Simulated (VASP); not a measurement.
# Ti: relaxation of cell and atoms with PBE

The system is Ti.

```xyz
1
Lattice="2.7383 0.0000 0.0000 -1.3691 2.3714 0.0000 0.0000 0.0000 2.7153" Properties=species:S:1:pos:R:3 pbc="T T T"
Ti    0.0000    0.0000    0.0000
```

The cell was generated, and may not be a known phase.

```json
{"Program": "VASP 6.6.1", "Task": "relaxation of cell and atoms", "Functional": "PBE", "Potentials or basis": "VASP PAW PBE potentials, release 64 (Ti_sv)", "Cutoff": "600 eV", "k mesh": "24 × 24 × 20", "Occupations": "gaussian, width 0.1 eV", "Spin": "no spin polarisation", "Dipole correction": "no", "Further INCAR settings": "ALGO = Fast; EDIFF = 1e-06; IBRION = 2; EDIFFG = -0.01; NSW = 100; ISIF = 3"}
```

| Quantity | Value |
| --- | --- |
| Relaxed volume | 17.66 Å³/atom |
| Relaxed cell | a = 2.730 Å, b = 2.730 Å, c = 2.736 Å, α = 90.00°, β = 90.00°, γ = 120.00° |
| Space group after relaxing (to 0.1 Å) | P6/mmm (No. 191) |
| Energy gained by relaxing | 0.8 meV/atom |
| Ionic steps | 5 |
| Pressure after relaxing | 0.1 GPa |
| Band gap on the k mesh | zero (bands 6 and 7 overlap by 0.63 eV) |

The path:
| step | energy change (eV) | largest force (eV/Å) | pressure (GPa) | volume (Å³) |
| --- | --- | --- | --- | --- |
| 1 | 0.0000 | 0.0000 | -0.10 | 17.63 |
| 2 | -0.0008 | 0.0000 | 0.13 | 17.60 |
| 3 | -0.0008 | 0.0000 | 0.16 | 17.61 |
| 4 | -0.0008 | 0.0000 | 0.18 | 17.61 |
| 5 | -0.0008 | 0.0000 | 0.07 | 17.66 |

Final structure:
```
CELL_PARAMETERS angstrom
2.72976 0.00000 0.00000
-1.36488 2.36404 0.00000
0.00000 0.00000 2.73584
ATOMIC_POSITIONS crystal
Ti 0.00000 0.00000 0.00000
```

Levels at points of the mesh, in eV from the Fermi level:
```
           k point  band 4  band 5  band 6  band 7  band 8  band 9
(0.00, 0.00, 0.00)  -32.28   -5.79   -1.27    1.15    1.15    3.89
(0.50, 0.00, 0.00)  -32.40   -2.40   -0.34    0.99    1.72    3.47
(0.00, 0.00, 0.50)  -32.23   -2.33   -0.64    1.52    1.52    2.60
(0.50, 0.00, 0.50)  -32.43   -2.38   -1.19    1.77    4.50    4.64
```

Wall time 5.7 min on 1 thread of AMD EPYC 9R45 96-Core Processor (Zen 5) (shared host), peak memory 0.25 GiB.
